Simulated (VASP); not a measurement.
The system is Na2S.

```
CELL_PARAMETERS angstrom
0.00000 3.27350 3.27350
3.27350 0.00000 3.27350
3.27350 3.27350 0.00000
ATOMIC_POSITIONS crystal
S 0.00000 0.00000 0.00000
Na 0.75000 0.75000 0.75000
Na 0.25000 0.25000 0.25000
```

Base run:

* Program: VASP 6.6.1
* Functional: PBE
* Dispersion: D3(BJ)
* Potentials or basis: VASP PAW PBE potentials, release 64 (S, Na_pv)
* Cutoff: 500 eV
* k mesh: 7 × 7 × 7
* Occupations: fermi-dirac, width 0.05 eV
* Spin: no spin polarisation

Its results: band gap on the k mesh 2.48 eV; pressure -1.4 GPa.

The run is repeated on the same cell with these changes: dispersion from D3(BJ) to none; k mesh from 7 × 7 × 7 to 6 × 6 × 6. What comes out?

Band gap on the k mesh 2.48 eV; pressure 0.3 GPa.

Several settings changed at once.

Caveats: three body term missing (at least some runs).

Time and hardware: of two timed runs behind this (inputs of 3 atoms), the shorter took 11 s of wall time and the longer 17 s, on one MPI rank of Intel Xeon 6975P-C (Granite Rapids). The hosts were shared with other jobs, which can slow a run.
